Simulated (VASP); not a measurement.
Input of a VASP 6.6.1 run:

Contents of INCAR:

```
PREC = Accurate
ENCUT = 420
EDIFF = 1E-6
ISMEAR = 1
SIGMA = 0.1
LREAL = Auto
LASPH = T
NELM = 120
ALGO = Normal
ISIF = 2
LWAVE = F
LCHARG = T
GGA = PE
LELF = T
LVHAR = T
NBANDS = 192
GGA_COMPAT = F
```

File KPOINTS:

```
regular mesh
0
Gamma
  2 2 2
```

File POSCAR:

```
Ti18B35
1.0
    9.0952571300      0.0000000900      0.0000000000
   -4.5476286400      7.8767236800      0.0000000000
    0.0000000000      0.0000000000      6.4483601500
Ti B
18 35
Direct
    0.0004616332      0.0015029091     -0.0010199492
    0.0004532328      0.0014973231      0.5018652688
    0.0006436151      0.3336171366     -0.0007949308
    0.0006353833      0.3335984740      0.5016242773
    0.0004296785      0.6655081748     -0.0010571680
    0.0004388606      0.6655008114      0.5019162895
    0.3333120424     -0.0000636089     -0.0009186832
    0.3333380098     -0.0000444385      0.5017021265
    0.3323963552      0.3336031676     -0.0008765019
    0.3323930455      0.3336071033      0.5015718609
    0.3324089759      0.6654090181     -0.0008456414
    0.3324367911      0.6653934025      0.5016199351
    0.6660450013     -0.0000671675     -0.0009583832
    0.6660481931     -0.0000695797      0.5017574895
    0.6660691221      0.3326702886     -0.0009486133
    0.6660716306      0.3326724469      0.5017283348
    0.6645032327      0.6655520941     -0.0011125309
    0.6645443654      0.6655514594      0.5018638731
    0.1104535508      0.2214636518      0.2504076947
    0.2216224598      0.1111676651      0.2503543478
    0.1079914995      0.2166431196      0.7504498644
    0.2217377795      0.1116639374      0.7503656569
    0.1104848436      0.5555842972      0.2504022670
    0.2218491614      0.4441981365      0.2503369791
    0.1080265669      0.5580172885      0.7504554472
    0.4493760847      0.5579486012      0.7503265772
    0.1108178199      0.8886887841      0.2504120369
    0.2216654460      0.7770450290      0.2503507810
    0.1106979431      0.8886423181      0.7504314101
    0.2217279088      0.7766677147      0.7503752718
    0.4437574450      0.2222246242      0.2503656685
    0.5551645889      0.1108770582      0.2503692353
    0.4442178984      0.2217731675      0.7503577479
    0.5551682789      0.1108952130      0.7503867476
    0.4445343566      0.5555616952      0.2503861389
    0.5548348621      0.4443607637      0.2504197908
    0.5543304013      0.4442553900      0.7503794589
    0.4437610656      0.8881470576      0.2503867592
    0.5548274027      0.7770412165      0.2504267694
    0.4442159768      0.8890375294      0.7504045815
    0.5543661728      0.7766399075      0.7504031858
    0.7779125349      0.2222533126      0.2504138979
    0.8889941569      0.1111877166      0.2504064541
    0.7769818823      0.2217887793      0.7503510796
    0.8893311776      0.1116625333      0.7504044265
    0.7773154951      0.5551735858      0.2503634975
    0.8890003881      0.4443540312      0.2504242881
    0.7773790772      0.5553299960      0.7503912448
    0.8893500204      0.4442498001      0.7504270679
    0.7773051134      0.8886991869      0.2503672193
    0.8884755846      0.7775164102      0.2504196358
    0.7773935147      0.8886631313      0.7503875229
    0.8884811855      0.7775335493      0.7504155921
```

Potentials or basis: VASP PAW PBE potentials, release 64 (Ti_sv, B).

Run with:

```sh
$ cat potpaw_PBE.64/Ti_sv/POTCAR potpaw_PBE.64/B/POTCAR > POTCAR
$ mpirun -np 1 vasp_std > vasp.out
```

(1) Predict the largest force.

(2) Predict the band gap on the k mesh.

(3) Predict the pressure.

## Answers

(1) 0.016 eV/Å.

(2) zero (an odd number of electrons rules out a gap without spin polarisation).

(3) -0.1 GPa.

Caveat: the k points lie up to 0.49 Å⁻¹ apart, too coarse for converged energies and pressures of a metal; an odd number of electrons without spin polarisation forces a metal; a magnetic or distorted state may lie lower.

The PBE single point behind this (53 atoms in its input) took 54 min of wall time on one MPI rank of Intel Xeon 8259CL. The host was shared with other jobs.
